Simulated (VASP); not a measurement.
# Sc (Fd-3m) in VASP: a series of runs, part 2 of 2

VASP 6.6.1. Earlier steps stand in the parts before.

### Step 4. Single point, PBE (29.29 Å³/atom)

This run uses another cell than the first one, of 29.29 Å³/atom.

INCAR

```
SYSTEM = Sc
PREC = Accurate
ENCUT = 520
EDIFF = 1E-7
ISMEAR = -1
SIGMA = 0.08
LREAL = .False.
LASPH = .True.
NELM = 80
ALGO = Normal
ISIF = 2
LWAVE = .False.
LCHARG = .True.
GGA = PE
LELF = .True.
LVHAR = .True.
NBANDS = 18
```

KPOINTS

```
regular mesh
0
Gamma
  12 12 12
  0 0 0
```

POSCAR

```
Sc
1.0
    0.0000000000      3.0825658189      3.0825658189
    3.0825658189      0.0000000000      3.0825658189
    3.0825658189      3.0825658189      0.0000000000
Sc
2
Direct
   -0.1250000000     -0.1250000000     -0.1250000000
    0.1250000000      0.1250000000      0.1250000000
```

The run is started by

```
$ cat potpaw_PBE.64/Sc_sv/POTCAR > POTCAR
$ mpirun -np 1 vasp_std > vasp.out
```

It took 1.7 min on 1 thread of Oxide Virtual Turin-like, shared host; peak memory 0.18 GiB.

The run converged. Its results:

| Property | Result |
| --- | --- |
| Free energy | -8.5016 eV |
| Pressure | 2.5 GPa |
| Band gap on the k mesh | zero (bands 11 and 12 overlap by 0.68 eV) |

Levels at points of the mesh, in eV from the Fermi level:
```tsv
k point	band 9	band 10	band 11	band 12	band 13	band 14
(0.00, 0.00, 0.00)	-4.27	-0.09	-0.09	0.32	0.32	0.32
(0.50, 0.00, 0.00)	-1.70	-1.09	-0.13	-0.13	0.41	0.41
(0.50, 0.50, 0.00)	-1.27	-1.27	0.15	0.15	0.53	0.53
```

### Step 5. Single point, PBE (32.08 Å³/atom)

This run uses another cell than the first one, of 32.08 Å³/atom.

INCAR

```
SYSTEM = Sc
PREC = Accurate
ENCUT = 520
EDIFF = 1E-6
ISMEAR = -1
SIGMA = 0.08
LREAL = .FALSE.
LASPH = .TRUE.
NELM = 100
ALGO = Normal
ISIF = 2
LWAVE = .FALSE.
LCHARG = .FALSE.
GGA = PE
NBANDS = 18
```

KPOINTS

```
regular mesh
0
G
  12 12 12
  0 0 0
```

POSCAR

```
Sc
1.0
    0.0000000000      3.1774730240      3.1774730240
    3.1774730240      0.0000000000      3.1774730240
    3.1774730240      3.1774730240      0.0000000000
Sc
2
Direct
   -0.1250000000     -0.1250000000     -0.1250000000
    0.1250000000      0.1250000000      0.1250000000
```

Potentials or basis: VASP PAW PBE potentials, release 64 (Sc_sv).

The run is started by

```
$ cat potpaw_PBE.64/Sc_sv/POTCAR > POTCAR
$ mpirun -np 1 vasp_std > vasp.out
```

OUTCAR:

```text
SYSTEM = Sc
   PREC = Accurate
   ENCUT = 520
   EDIFF = 1E-6
   ISMEAR = -1
   LREAL = .FALSE.
   LASPH = .TRUE.
   NELM = 100
   ISIF = 2
   GGA = PE

 ion  position               nearest neighbor table
   1  0.875  0.875  0.875-   2 2.75   2 2.75   2 2.75   2 2.75
   2  0.125  0.125  0.125-   1 2.75   1 2.75   1 2.75   1 2.75

  LATTYP: Found a face centered cubic cell.
 ALAT       =     6.3549460480

  Lattice vectors:

 A1 = (   0.0000000000,   3.1774730240,   3.1774730240)
 A2 = (   3.1774730240,   0.0000000000,   3.1774730240)
 A3 = (   3.1774730240,   3.1774730240,   0.0000000000)

Analysis of symmetry for initial positions (statically):
=====================================================================
 Subroutine PRICEL returns:
 Original cell was already a primitive cell.

 Routine SETGRP: Setting up the symmetry group for a
 face centered cubic supercell.

 Subroutine GETGRP returns: Found 48 space group operations
 (whereof 12 operations were pure point group operations)
[... 162 lines left out ...]
  free energy    TOTEN  =        -8.56032876 eV

  energy without entropy =       -8.45888703  energy(sigma->0) =       -8.50960790

 E-fermi :   2.0862     XC(G=0):  -8.6606

 val. band max:        2.0813700736   @ k =   0.2500   0.0833   0.0000
 cond. band min:       2.0922205231   @ k =   0.3333   0.0833   0.0000
 fundamental gap:      0.0108504495
 Fermi energy:         2.0862315796

 k-point     1 :       0.0000    0.0000    0.0000
  band No.  band energies     occupation
      1     -47.7816      2.00000
      2     -47.5068      2.00000
      3     -26.5727      2.00000
      4     -26.5727      2.00000
      5     -26.5727      2.00000
      6     -26.1023      2.00000
[... 481 lines left out ...]
      5     -26.5063      2.00000
      6     -26.1762      2.00000
[... 10 lines left out ...]
     17       4.3818      0.00000
     18       5.2056      0.00000

 [... further k-points ...]

------------------------ aborting loop because EDIFF is reached ----------------------------------------

  FORCE on cell =-STRESS in cart. coord.  units (eV):
  Direction    XX          YY          ZZ          XY          YZ          ZX
  --------------------------------------------------------------------------------------
  -------------------------------------------------------------------------------------
  Total        0.3653465      0.3653465      0.3653465      0.0000000     -0.0000000      0.0000000
  in kB        9.1230461      9.1230461      9.1230461      0.0000000     -0.0000000      0.0000000
  external PRESSURE =       9.1230461 kB  Pullay stress =       0.0000000 kB

 VOLUME and BASIS-vectors are now :
 -----------------------------------------------------------------------------
  energy-cutoff  :      520.00
  volume of cell :       64.16
      direct lattice vectors                 reciprocal lattice vectors
     0.000000000  3.177473024  3.177473024    -0.157357748  0.157357748  0.157357748
     3.177473024  0.000000000  3.177473024     0.157357748 -0.157357748  0.157357748
     3.177473024  3.177473024  0.000000000     0.157357748  0.157357748 -0.157357748

 POSITION                                       TOTAL-FORCE (eV/Angst)
 -----------------------------------------------------------------------------------
      5.56058      5.56058      5.56058        -0.000000     -0.000000     -0.000000
      0.79437      0.79437      0.79437         0.000000      0.000000      0.000000
 -----------------------------------------------------------------------------------
    total drift:                                0.000000      0.000000      0.000000

  FREE ENERGIE OF THE ION-ELECTRON SYSTEM (eV)
  ---------------------------------------------------
  free  energy   TOTEN  =        -8.5603287613 eV

  energy  without entropy=       -8.4588870293  energy(sigma->0) =       -8.50960790
```

It took 2.5 min on 1 thread of Oxide Virtual Turin-like, shared host; peak memory 0.2 GiB.

What came out:

- Free energy: -8.5603 eV
- Pressure: 0.9 GPa
- Band gap on the k mesh: zero (bands 11 and 12 overlap by 0.65 eV)

### Step 6. Summary

```tsv
cell	gap on the mesh (eV)	pressure (GPa)
a = 4.063 Å, angles 60.0°, 2 atoms	none	5.9
a = 4.216 Å, angles 60.0°, 2 atoms	none	4.1
a = 4.359 Å, angles 60.0°, 2 atoms	none	2.5
a = 4.494 Å, angles 60.0°, 2 atoms	none	0.9
```

Alike in all rows: task single point; level PBE; potentials or basis VASP PAW PBE potentials, release 64 (Sc_sv); no spin polarisation; k mesh 12 × 12 × 12; cutoff (eV) 520; smearing fermi-dirac 0.08 eV.

Caveats: the cell stands under pressure (at least some runs).

Absolute energies hang on the potentials; compare differences alone.

The gap in the log of VASP goes by the Fermi energy; the results here count the filled bands.